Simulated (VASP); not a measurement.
Wanted: the native input for a VASP 6.6.1 run.

- Task: single point
- Functional: PBE
- Potentials or basis: VASP PAW PBE potentials, release 64 (Cs_sv, Br)
- Cutoff: 500 eV
- k mesh: 6 × 6 × 6
- Occupations: fermi-dirac, width 0.05 eV
- Spin: no spin polarisation
- Dipole correction: no
- Further INCAR settings: ALGO = Normal; EDIFF = 1e-06; NBANDS = 15

The structure of CsBr lies in POSCAR:

```
CsBr
1.0
    0.0000000000      3.6942048169      3.6942048169
    3.6942048169      0.0000000000      3.6942048169
    3.6942048169      3.6942048169      0.0000000000
Cs Br
1 1
Direct
    0.0000000000      0.0000000000      0.0000000000
    0.5000000000      0.5000000000      0.5000000000
```

The input as run:

INCAR

```
SYSTEM = CsBr
ALGO = Normal
EDIFF = 1E-6
ENCUT = 500
GGA = PE
GGA_COMPAT = .False.
ISIF = 2
ISMEAR = -1
LASPH = .True.
LCHARG = .False.
LREAL = .False.
LWAVE = .False.
NBANDS = 15
NELM = 120
PREC = Accurate
SIGMA = 0.05
```

KPOINTS

```
k-points
0
Gamma
  6 6 6
  0 0 0
```

Potentials or basis: VASP PAW PBE potentials, release 64 (Cs_sv, Br).

The run is started by

```sh
$ cat potpaw_PBE.64/Cs_sv/POTCAR potpaw_PBE.64/Br/POTCAR > POTCAR
$ mpirun -np 1 vasp_std > vasp.out
```

It gave:

```yaml
Pressure: 0.0 GPa
Band_gap_on_the_k_mesh: 4.26 eV, direct
```

Caveat: spin-orbit coupling is left out, which moves the levels of the heavy elements.

Run time: 54 s on 1 thread of Intel Xeon 8259CL, with other jobs on the host, peak memory 0.24 GiB.
